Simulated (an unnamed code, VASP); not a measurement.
**Ir2Cl: VASP beside the unnamed code**

POSCAR

```
Ir2Cl
1.0
    0.0000000000      2.9551741627      2.9551741627
    2.9551741627      0.0000000000      2.9551741627
    2.9551741627      2.9551741627      0.0000000000
Ir Cl
2 1
Direct
    0.2500000000      0.2500000000      0.2500000000
    0.7500000000      0.7500000000      0.7500000000
    0.0000000000      0.0000000000      0.0000000000
```

Contents of INCAR.step1:

```
PREC = Accurate
ENCUT = 620
ISMEAR = 0
SIGMA = 0.1
LREAL = F
LASPH = T
NELM = 120
GGA = PE
ALGO = Normal
EDIFF = 1E-5
LWAVE = T
LCHARG = F
GGA_COMPAT = F
IBRION = 2
ISIF = 3
EDIFFG = -0.005
NELMIN = 4
NSW = 100
```

INCAR.step2

```
PREC = Accurate
ENCUT = 620
EDIFF = 1E-7
ISMEAR = 0
SIGMA = 0.1
LREAL = F
LASPH = T
NELM = 120
ALGO = Normal
ISIF = 3
LWAVE = F
LCHARG = F
METAGGA = R2SCAN
LMIXTAU = T
IBRION = 2
NSW = 90
EDIFFG = -0.04
ISTART = 1
GGA_COMPAT = F
NELMIN = 4
```

The input KPOINTS:

```
regular mesh
0
Gamma
  6 6 6
```

Input for the unnamed code:

```yaml
crystal:
  lattice:
    - [0.0, 2.9551741627, 2.9551741627]
    - [2.9551741627, 0.0, 2.9551741627]
    - [2.9551741627, 2.9551741627, 0.0]
  atoms:
    - { symbol: Ir, position: [0.25, 0.25, 0.25] }
    - { symbol: Ir, position: [0.75, 0.75, 0.75] }
    - { symbol: Cl, position: [0.0, 0.0, 0.0] }
basis:
  ecutwfc: 500
kpoints:
  mp_grid: { grid: [6, 6, 6] }
hamiltonian:
  xc: r2scan
scf:
  occupations: { method: gaussian, width: 0.1 }
  lower_state_search: "off"
output:
  forces: true
  stress: true
  eigenvalues: true
relax:
  adjacent_minimum: "off"
  f_tol: 0.04
  max_steps: 70
  cell: { stress_tol: 0.4 }
```

Alike in both runs: task relaxation of cell and atoms; functional r2SCAN; k mesh 6 × 6 × 6; occupations gaussian, width 0.1 eV; no spin polarisation.

```csv
,VASP,unnamed code
version,VASP 6.6.1,unnamed code
potentials or method,"VASP PAW PBE potentials, release 64 (Ir_sv_GW, Cl)","scalar-relativistic, plane waves, PAW"
plane-wave cutoff (eV),620,500
valence electrons in the cell,41,41
```

```tsv
	VASP	unnamed code	unnamed code less VASP
gap on the k mesh at the Fermi level, each at its own relaxed structure (eV)	none	none	-
relaxed volume (Å³/atom)	15.79	15.78	-0.017
relaxed length of the cell vector where the two differ most in proportion (Å)	4.062	4.060	-0.0014
```

VASP's potentials were made for PBE, not for r2SCAN. A gap of «none» marks a metal or a gap that the smearing closes.

Neither program's run includes spin-orbit coupling.

How long it took:

|  | VASP | unnamed code |
| --- | --- | --- |
| wall time | not given | 20 s |
| run on | 1 core | 1 thread |
| processor | Intel Xeon 6975P-C (Granite Rapids) | Arm Neoverse V1 |
| launch command | `mpirun -np 1 vasp_std > vasp.out` | `dft run input.yaml --threads 1 --pin off --max-ram 2560MiB --backend cpu --events-out ev --progress --plain --runs-dir out` |

Each time is that of a single run on a shared host, so it is rough. The unnamed code's time covers its whole relaxation, of 5 steps. The unnamed code was a development build. These times show the scale of the cost.
